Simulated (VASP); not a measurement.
# TePb (P1) in VASP: single point with PBEsol

Aim: the single point of TePb with PBEsol.

All numbers are computed with VASP 6.6.1; they aren't measurements. Logs are shortened: lines on timing, memory, paths and dates and some standing lists are left out, and cuts for length are marked.

### 1 The cell of the first run

The typed cell holds 2 atoms: a = 3.937 Å, b = 3.982 Å, c = 3.780 Å, α = 92.40°, β = 90.04°, γ = 89.39°.

### 2 Single point, PBEsol (atoms moved at random and the cell strained at random)

The input, INCAR:

```
SYSTEM = TePb
PREC = Accurate
ENCUT = 500
EDIFF = 1E-6
ISMEAR = 0
SIGMA = 0.1
LREAL = .False.
LASPH = .True.
NELM = 120
ALGO = Normal
ISIF = 2
LWAVE = .False.
LCHARG = .False.
GGA = PS
NBANDS = 17
GGA_COMPAT = .False.
```

The input, KPOINTS:

```
regular mesh
0
Gamma
  10 10 10
  0 0 0
```

The input, POSCAR:

```
TePb
1.0
    3.9368496076      0.0211320754     -0.0012807318
    0.0211320754      3.9811549246     -0.0813264718
   -0.0012807318     -0.0813264718      3.7788793397
Te Pb
1 1
Direct
    0.5309622973      0.5204533058      0.5052694872
   -0.0309622973     -0.0204533058     -0.0052694872
```

Potentials or basis: VASP PAW PBE potentials, release 64 (Te, Pb_d).

Started as:

```console
$ cat potpaw_PBE.64/Te/POTCAR potpaw_PBE.64/Pb_d/POTCAR > POTCAR
$ mpirun -np 1 vasp_std > vasp.out
```

OUTCAR:

```text
SYSTEM = TePb
   PREC = Accurate
   ENCUT = 500
   EDIFF = 1E-6
   ISMEAR = 0
   LREAL = .False.
   LASPH = .True.
   NELM = 120
   ISIF = 2
   GGA = PS

 ion  position               nearest neighbor table
   1  0.531  0.520  0.505-   2 3.09   2 3.23   2 3.30   2 3.36   2 3.36   2 3.49   2 3.61   2 3.66

   2  0.969  0.980  0.995-   1 3.09   1 3.23   1 3.30   1 3.36   1 3.36   1 3.49   1 3.61   1 3.66

  LATTYP: Found a triclinic cell.
 ALAT       =     3.9820415735
 B/A-ratio  =     0.9492001809
 C/A-ratio  =     0.9886653514
 COS(alpha) =     0.0007795669
 COS(beta)  =     0.0106799019
 COS(gamma) =     0.0419319252

  Lattice vectors:

 A1 = (  -0.0211320754,  -3.9811549246,   0.0813264718)
 A2 = (  -0.0012807318,  -0.0813264718,   3.7788793397)
 A3 = (  -3.9368496076,  -0.0211320754,   0.0012807318)

Analysis of symmetry for initial positions (statically):
=====================================================================
 Subroutine PRICEL returns:
 Original cell was already a primitive cell.

 Routine SETGRP: Setting up the symmetry group for a
 triclinic supercell.

 Subroutine GETGRP returns: Found  1 space group operations
 (whereof  1 operations were pure point group operations)
 out of a pool of  2 trial point group operations.

The static configuration has the point symmetry C_1 .

Analysis of symmetry for dynamics (positions and initial velocities):
=====================================================================
 Subroutine PRICEL returns:
 Original cell was already a primitive cell.

 Routine SETGRP: Setting up the symmetry group for a
 triclinic supercell.

 Subroutine GETGRP returns: Found  1 space group operations
 (whereof  1 operations were pure point group operations)
 out of a pool of  2 trial point group operations.

The dynamic configuration has the point symmetry C_1 .

 Subroutine INISYM returns: Found  1 space group operations
 (whereof  1 operations are pure point group operations),
 and found     1 'primitive' translations

----------------------------------------------------------------------------------------

                                     Primitive cell

  volume of cell :      59.1994

  direct lattice vectors                    reciprocal lattice vectors
     3.936849608  0.021132075 -0.001280732     0.254017461 -0.001347165  0.000057098
     0.021132075  3.981154925 -0.081326472    -0.001347165  0.251301015  0.005407873
    -0.001280732 -0.081326472  3.778879340     0.000057098  0.005407873  0.264745123

  length of vectors
     3.936906531  3.982041574  3.779754582     0.254021040  0.251362805  0.264800356

  position of ions in fractional coordinates (direct lattice)
     0.530962297  0.520453306  0.505269487
     0.969037703  0.979546694  0.994730513

  ion indices of the primitive-cell ions
   primitive index   ion index
                 1           1
                 2           2

----------------------------------------------------------------------------------------

 KPOINTS: regular mesh

Automatic generation of k-mesh.
 Grid dimensions read from file:
 generate k-points for:   10   10   10

 Generating k-lattice:

  Cartesian coordinates                     Fractional coordinates (reciprocal lattice)
     0.025401746 -0.000134716  0.000005710     0.100000000 -0.000000000  0.000000000
    -0.000134716  0.025130101  0.000540787    -0.000000000  0.100000000  0.000000000
     0.000005710  0.000540787  0.026474512     0.000000000  0.000000000  0.100000000

  Length of vectors
     0.025402104  0.025136281  0.026480036

  Shift w.r.t. Gamma in fractional coordinates (k-lattice)
     0.000000000  0.000000000  0.000000000

 Subroutine IBZKPT returns following result:
 ===========================================

 Found    504 irreducible k-points:

 Following reciprocal coordinates:
            Coordinates               Weight
  0.000000  0.000000  0.000000      1.000000
  0.100000  0.000000  0.000000      2.000000
  0.200000  0.000000  0.000000      2.000000
  0.300000  0.000000 -0.000000      2.000000
  0.400000  0.000000 -0.000000      2.000000
  0.500000  0.000000 -0.000000      1.000000
[... 16 lines left out ...]
 -0.400000  0.200000 -0.000000      2.000000
 -0.300000  0.200000 -0.000000      2.000000
 [... further k-points ...]
   k-points           NKPTS =    504   k-points in BZ     NKDIM =    504   number of bands    NBANDS=     17
   number of dos      NEDOS =    301   number of ions     NIONS =      2
   total plane-waves  NPLWV =  25200
   dimension x,y,z NGX =    30 NGY =   30 NGZ =   28
   dimension x,y,z NGXF=    60 NGYF=   60 NGZF=   56
   ions per type =               1   1
   NGX,Y,Z   is equivalent  to a cutoff of  12.67, 12.52, 12.32 a.u.
   NGXF,Y,Z  is equivalent  to a cutoff of  25.34, 25.05, 24.63 a.u.
 SYSTEM =  TePb
   PREC   = accura    normal or accurate (medium, high low for compatibility)
   ISTART =      0    job   : 0-new  1-cont  2-samecut
   ICHARG =      2    charge: 1-file 2-atom 10-const
   ISPIN  =      1    spin polarized calculation?
   LNONCOLLINEAR =      F non collinear calculations
   LSORBIT =      F    spin-orbit coupling
   LASPH  =      T    aspherical Exc in radial PAW
   ENCUT  =  500.0 eV  36.75 Ry    6.06 a.u.   7.18  7.26  6.89*2*pi/ulx,y,z
   NELM   =    120;   NELMIN=  2; NELMDL= -5     # of ELM steps
   EDIFF  = 0.1E-05   stopping-criterion for ELM
   LREAL  =      F    real-space projection
   EDIFFG = 0.1E-04   stopping-criterion for IOM
   NSW    =      0    number of steps for IOM
   IBRION =     -1    ionic relax: 0-MD 1-quasi-New 2-CG
   NFREE  =      0    steps in history (QN), initial steepest desc. (CG)
   ISIF   =      2    stress and relaxation
   ISYM   =      2    0-nonsym 1-usesym 2-fastsym
   POTIM  = 0.5000    time-step for ionic-motion
   TEBEG  =    0.0;   TEEND  =   0.0 temperature during run
   PSTRESS=    0.0 pullay stress
   NELECT =      20.0000    total number of electrons
   NUPDOWN=      -1.0000    fix difference up-down
   EMIN   =  10.00;   EMAX   =-10.00  energy-range for DOS
   EFERMI =   0.00;   METHOD = LEGACY
   ISMEAR =     0;   SIGMA  =   0.10  broadening in eV -4-tet -1-fermi 0-gaus
   EFERMI_NEDOS =   21; number of points for ismear=-14 and -15
   IALGO  =     38    algorithm
   IMIX   =      4    mixing-type and parameters
     AMIX     =   0.40;   BMIX     =  1.00
     AMIX_MAG =   1.60;   BMIX_MAG =  1.00
  volume/ion in A,a.u.               =      29.60       199.75
  Fermi-wavevector in a.u.,A,eV,Ry     =   1.140195  2.154655 17.688168  1.300044
  Thomas-Fermi vector in A             =   2.276897
   LORBIT       =      0    0 simple, 1 ext, 2 COOP (PROOUT), +10 PAW based schemes
   GGA     = PS    functional components
   LHFCALC =     F    Hartree Fock is set to
   AEXX    =    0.0000 exact exchange contribution
   IVDW    =     0    specifies the selected vdW correction
   LEPSILON=     F    determine dielectric tensor
   LRPA    =     F    only Hartree local field effects (RPA)
 non-spin polarized calculation
 Gauss-broadening in eV      SIGMA  =   0.10
  energy-cutoff  :      500.00
  volume of cell :       59.20
 maximum number of plane-waves:      1519
 NGX is ok and might be reduce to    30

 number of electron      19.9999998 magnetization

 Free energy of the ion-electron system (eV)
  ---------------------------------------------------
  ext. energy  EPLUGINS =         0.00000000
  ---------------------------------------------------
  free energy    TOTEN  =        -7.85197511 eV

  energy without entropy =       -7.84524912  energy(sigma->0) =       -7.84861212

 E-fermi :   7.0544     XC(G=0): -10.1812

 val. band max:        7.0499103703   @ k =   0.0000   0.3000   0.4000
 cond. band min:       7.0545803235   @ k =  -0.1000   0.4000   0.0000
 fundamental gap:      0.0046699532
 Fermi energy:         7.0544233318

 k-point     1 :       0.0000    0.0000    0.0000
  band No.  band energies     occupation
      1      -9.8463      2.00000
      2      -9.8192      2.00000
      3      -9.7315      2.00000
      4      -9.7232      2.00000
      5      -9.7223      2.00000
      6      -5.6641      2.00000
[... 9 lines left out ...]
     16      17.5786      0.00000
     17      17.9706      0.00000

 k-point     2 :       0.1000    0.0000    0.0000
  band No.  band energies     occupation
      1      -9.8436      2.00000
      2      -9.8134      2.00000
      3      -9.7350      2.00000
      4      -9.7254      2.00000
      5      -9.7228      2.00000
      6      -5.5801      2.00000
[... 9 lines left out ...]
     16      17.5025      0.00000
     17      17.9286      0.00000

 k-point     3 :       0.2000    0.0000    0.0000
  band No.  band energies     occupation
      1      -9.8392      2.00000
      2      -9.7958      2.00000
      3      -9.7440      2.00000
      4      -9.7332      2.00000
      5      -9.7222      2.00000
      6      -5.3344      2.00000
[... 9 lines left out ...]
     16      16.5136      0.00000
     17      17.3955      0.00000

 k-point     4 :       0.3000    0.0000   -0.0000
  band No.  band energies     occupation
      1      -9.8362      2.00000
      2      -9.7723      2.00000
      3      -9.7547      2.00000
      4      -9.7427      2.00000
      5      -9.7212      2.00000
      6      -4.9531      2.00000
[... 9 lines left out ...]
     16      15.4149      0.00000
     17      17.6031      0.00000
[... 343 lines left out ...]
      1      -9.8207      2.00000
      2      -9.7907      2.00000
      3      -9.7516      2.00000
      4      -9.7322      2.00000
      5      -9.7230      2.00000
      6      -4.0144      2.00000
[... 9 lines left out ...]
     16      16.5327      0.00000
     17      17.1911      0.00000

 k-point    23 :      -0.4000    0.2000   -0.0000
  band No.  band energies     occupation
      1      -9.8214      2.00000
      2      -9.7867      2.00000
      3      -9.7489      2.00000
      4      -9.7362      2.00000
      5      -9.7267      2.00000
      6      -4.2179      2.00000
[... 9 lines left out ...]
     16      16.3870      0.00000
     17      17.0810      0.00000

 k-point    24 :      -0.3000    0.2000   -0.0000
  band No.  band energies     occupation
      1      -9.8245      2.00000
      2      -9.7759      2.00000
      3      -9.7529      2.00000
      4      -9.7414      2.00000
      5      -9.7295      2.00000
      6      -4.6280      2.00000
[... 9 lines left out ...]
     16      15.6078      0.00000
     17      16.5512      0.00000

 [... further k-points ...]

------------------------ aborting loop because EDIFF is reached ----------------------------------------

  FORCE on cell =-STRESS in cart. coord.  units (eV):
  Direction    XX          YY          ZZ          XY          YZ          ZX
  --------------------------------------------------------------------------------------
  -------------------------------------------------------------------------------------
  Total        0.5864026      0.4014108      0.8382277      0.2540771      0.3457305      0.1215531
  in kB       15.8704392     10.8638091     22.6858481      6.8763583      9.3568736      3.2897222
  external PRESSURE =      16.4733655 kB  Pullay stress =       0.0000000 kB

 VOLUME and BASIS-vectors are now :
 -----------------------------------------------------------------------------
  energy-cutoff  :      500.00
  volume of cell :       59.20
      direct lattice vectors                 reciprocal lattice vectors
     3.936849608  0.021132075 -0.001280732     0.254017461 -0.001347165  0.000057098
     0.021132075  3.981154925 -0.081326472    -0.001347165  0.251301015  0.005407873
    -0.001280732 -0.081326472  3.778879340     0.000057098  0.005407873  0.264745123

 POSITION                                       TOTAL-FORCE (eV/Angst)
 -----------------------------------------------------------------------------------
      2.10067      2.04213      1.86635        -0.148252     -0.106092     -0.083633
      3.83438      3.83931      3.67806         0.148252      0.106092      0.083633
 -----------------------------------------------------------------------------------
    total drift:                                0.000191      0.000209     -0.000004

  FREE ENERGIE OF THE ION-ELECTRON SYSTEM (eV)
  ---------------------------------------------------
  free  energy   TOTEN  =        -7.8519751143 eV

  energy  without entropy=       -7.8452491165  energy(sigma->0) =       -7.84861212
```

Run time: 9.6 min. Hardware: 1 thread of AMD EPYC 7R13, shared host; peak memory 0.53 GiB.

Results:

- Free energy: -7.8520 eV
- Pressure: 1.6 GPa
- Largest force: 0.201 eV/Å
- Band gap on the k mesh: zero (bands 10 and 11 overlap by 1.63 eV)

Forces in eV/Å, atoms in the order of the input:
```
Te  -0.148 -0.106 -0.084
Pb   0.148  0.106  0.084
```

Stress tensor (GPa, compression positive):
```
1.59 0.69 0.33
0.69 1.09 0.94
0.33 0.94 2.27
```

Caveat: the cell differs from its parent crystal (atoms moved at random and the cell strained at random); the PAW data sets were made with another functional, which shifts forces and pressure a little; spin-orbit coupling is left out, which moves the levels of the heavy elements.
